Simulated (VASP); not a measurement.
A run of VASP 6.6.1 is set up as follows.

The input INCAR:

```
SYSTEM = Cd8I15
PREC = Accurate ; ENCUT = 520
EDIFF = 1E-6 ; ISMEAR = 0
SIGMA = 0.01 ; LREAL = Auto
LASPH = .True. ; NELM = 60
ALGO = Normal ; ISIF = 2
LWAVE = .False. ; LCHARG = .False.
GGA = PE ; NBANDS = 118
NELECT = 200.0 ; LUSENCCL = .False.
```

File KPOINTS:

```
regular mesh
0
Gamma
  2 2 2
  0 0 0
```

File POSCAR:

```
Cd8I15
1.0
    8.6603167073      0.0000000000      0.0000000000
   -4.3301583536      7.5000542733      0.0000000000
    0.0000000000      0.0000000000     15.6170071575
Cd I
8 15
Direct
    0.1848718818      0.3697437636      0.4908718211
    0.1848718818      0.8151281182      0.4908718211
    0.6666666667      0.3333333333      0.5094621266
    0.6302562364      0.8151281182      0.4908718211
    0.3327482829      0.1663741414     -0.0001763472
    0.3333333333      0.6666666667     -0.0002436280
    0.8336258586      0.1663741414     -0.0001763472
    0.8336258586      0.6672517171     -0.0001763472
    0.0110752682      0.5055376341      0.6117682436
    0.4944623659     -0.0110752682      0.6117682436
    0.4944623659      0.5055376341      0.6117682436
    0.0000000000      0.0000000000      0.1100920512
   -0.0000609076      0.4999695462      0.1100123477
    0.5000304538      0.0000609076      0.1100123477
    0.5000304538      0.4999695462      0.1100123477
    0.3249226337      0.1624613168      0.4021756509
    0.3333333333      0.6666666667      0.3674691073
    0.8375386832      0.1624613168      0.4021756509
    0.8375386832      0.6750773663      0.4021756509
    0.1666716625      0.3333433250      0.8897741523
    0.1666716625      0.8333283375      0.8897741523
    0.6666666667      0.3333333333      0.8899140196
    0.6666566750      0.8333283375      0.8897741523
```

Potentials or basis: VASP PAW PBE potentials, release 64 (Cd, I).

The run is started by

```sh
$ cat potpaw_PBE.64/Cd/POTCAR potpaw_PBE.64/I/POTCAR > POTCAR
$ mpirun -np 1 vasp_std > vasp.out
```

(1) What does it give for the largest force?

Answers

(1) 0.036 eV/Å.

Caveat: the cell carries a net charge on a neutralising background, which shifts energy and pressure; the cell differs from its parent crystal (atoms taken out, then relaxed in part).

Cost: the PBE single point behind this (23 atoms in its input) needed 2.1 min (wall time) on one NVIDIA H100 GPU, with one MPI rank of AMD EPYC 7R13 (Zen 3). The host and GPU were shared, so the time is rough.
